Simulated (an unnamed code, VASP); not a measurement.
# One calculation of HC12, two programs

File INCAR:

```
SYSTEM = HC12
PREC = Accurate
ENCUT = 520
EDIFF = 1E-6
ISMEAR = 0
SIGMA = 0.05
LREAL = .False.
LASPH = .True.
NELM = 150
ALGO = Normal
ISIF = 2
LWAVE = .False.
LCHARG = .False.
ISPIN = 2
MAGMOM = 0 0 0 0 0 0 0 0 0 0 0 0 1
LORBIT = 11
LDIPOL = .True.
IDIPOL = 3
DIPOL = 0.5 0.5 0.300
GGA = PE
IVDW = 12
NBANDS = 40
KPAR = 4
```

File KPOINTS:

```
Automatic mesh
0
Gamma
  6 7 1
  0 0 0
```

Contents of POSCAR:

```
HC12
1.0
    4.9311586502      0.0000000000      0.0000000000
    0.0000000000      4.0098697767      0.0000000000
    0.0000000000      0.0000000000     21.6014232414
C H
12 1
Direct
    0.2500000000      0.3776970832      0.1851729840
    0.7500000000      0.3776970832      0.1851729840
    0.0000000000      0.4720802753      0.2130426460
    0.5000000000      0.4720802753      0.2130426460
    0.0000000000      0.6609562027      0.2688143161
    0.5000000000      0.6609562027      0.2688143161
    0.2500000000      0.7503681903      0.2962457608
    0.7500000000      0.7503681903      0.2962457608
    0.2500000000      0.9412921293      0.3552728042
    0.7500000000      0.9412921293      0.3552728042
    0.0000000000      0.0234303656      0.3796705036
    0.5000000000      0.0234303656      0.3796705036
    0.1666666667      0.1900970322      0.5092915924
```

Input for the unnamed code:

```yaml
crystal:
  lattice:
    - [4.9311586502, 0.0, 0.0]
    - [0.0, 4.0098697767, 0.0]
    - [0.0, 0.0, 21.6014232414]
  atoms:
    - { symbol: C, position: [0.25, 0.3776970832, 0.185172984] }
    - { symbol: C, position: [0.75, 0.3776970832, 0.185172984] }
    - { symbol: C, position: [0.0, 0.4720802753, 0.213042646] }
    - { symbol: C, position: [0.5, 0.4720802753, 0.213042646] }
    - { symbol: C, position: [0.0, 0.6609562027, 0.2688143161] }
    - { symbol: C, position: [0.5, 0.6609562027, 0.2688143161] }
    - { symbol: C, position: [0.25, 0.7503681903, 0.2962457608] }
    - { symbol: C, position: [0.75, 0.7503681903, 0.2962457608] }
    - { symbol: C, position: [0.25, 0.9412921293, 0.3552728042] }
    - { symbol: C, position: [0.75, 0.9412921293, 0.3552728042] }
    - { symbol: C, position: [0.0, 0.0234303656, 0.3796705036] }
    - { symbol: C, position: [0.5, 0.0234303656, 0.3796705036] }
    - { symbol: H, position: [0.1666666667, 0.1900970322, 0.5092915924], spin: 1.0 }
basis:
  ecutwfc: 420
kpoints:
  mp_grid: { grid: [6, 7, 1] }
hamiltonian:
  xc: pbe
  pseudopotentials: { kind: paw, paw: { folder: soft_1 } }
  dispersion: d3bj
scf:
  occupations: { method: gaussian, width: 0.05 }
output:
  forces: true
  eigenvalues: true
  populations: true
magnetization:
  spin_polarized: true
efield:
  axis: 3
  dipole_correction: true
  ramp_width: 0.04
```

Alike in both runs: task single point; functional PBE; dispersion D3(BJ); k mesh 6 × 7 × 1; occupations gaussian, width 0.05 eV; collinear spin.

```csv
,VASP,unnamed code
version,VASP 6.6.1,unnamed code
potentials or method,"VASP PAW PBE potentials, release 64 (C, H)","scalar-relativistic, plane waves, PAW"
plane-wave cutoff (eV),520,420
valence electrons in the cell,49,49
```

The unnamed code gave:

* rms of the force components (eV/Å): 0.998
* net moment per atom (μB): 0.08
* size of the moment on the site where the two differ most (μB): 0.83

Problem. Estimate VASP's values.

Solution. rms of the force components (eV/Å): 0.958; net moment per atom (μB): 0.02; size of the moment on the site where the two differ most (μB): 0.36.

Site moments also hang on the region over which each program counts them. Atom by atom the forces differ by 0.266 eV/Å (rms over components).

Run times:

- unnamed code: 81 s of wall time on 2 threads of an Arm Neoverse V2, started by `dft run input.yaml --threads 2 --pin off --max-ram 6144MiB --backend cpu --events-out ev --progress --plain --runs-dir out`.

Each run was timed once on a shared host, so it is rough. A run may also have computed things that aren't shown. The unnamed code was a development build.
